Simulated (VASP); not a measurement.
Wanted: the native input for a VASP 6.6.1 run.

```
Task                   : single point
Functional             : PBE
Potentials or basis    : VASP PAW PBE potentials, release 64 (Cd, Se, S)
Cutoff                 : 500 eV
k mesh                 : 6 × 6 × 2
Occupations            : gaussian, width 0.1 eV
Spin                   : no spin polarisation
Dipole correction      : no
Further INCAR settings : ALGO = Normal; EDIFF = 1e-06; NBANDS = 36
```

The structure of Cd3SeS2 lies in POSCAR:

```
Cd3SeS2
1.0
    4.2839220358      0.0000000000      0.0000000000
   -2.1419610179      3.7099853108      0.0000000000
    0.0000000000      0.0000000000     10.3650571427
Cd Se S
3 1 2
Direct
    0.6666666667      0.3333333333      0.6661535366
    0.0000000000      0.0000000000      0.9903666693
    0.3333333333      0.6666666667      0.3423946733
    0.0000000000      0.0000000000      0.2486051670
    0.6666666667      0.3333333333      0.9134588495
    0.3333333333      0.6666666667      0.5890211043
```

One way to write it, as run:

INCAR

```
PREC     = Accurate       # precision mode
ENCUT    = 500            # plane-wave cutoff, eV
EDIFF    = 1E-6           # SCF threshold, eV
ISMEAR   = 0              # smearing method
SIGMA    = 0.1            # smearing width, eV
LREAL    = False          # projectors in reciprocal space
LASPH    = True           # aspherical terms in the spheres
NELM     = 120            # most SCF steps
ALGO     = Normal         # electronic algorithm
ISIF     = 2              # what is computed and relaxed
LWAVE    = False          # write WAVECAR
LCHARG   = False          # write CHGCAR
GGA      = PE             # functional
NBANDS   = 36             # bands
GGA_COMPAT= False
```

KPOINTS

```
Automatic mesh
0
Gamma
  6 6 2
```

Potentials or basis: VASP PAW PBE potentials, release 64 (Cd, Se, S).

The run is started by

```console
$ cat potpaw_PBE.64/Cd/POTCAR potpaw_PBE.64/Se/POTCAR potpaw_PBE.64/S/POTCAR > POTCAR
$ mpirun -np 1 vasp_std > vasp.out
```

Results of the run:

```json
{"Pressure": "-0.2 GPa", "Largest force": "0.050 eV/Å", "Band gap on the k mesh": "0.67 eV"}
```

Caveat: semilocal functionals underestimate gaps, and a narrow one can read as zero.

It took 81 s on 1 thread of Intel Xeon 8481C, on a shared host, peak memory 0.3 GiB.
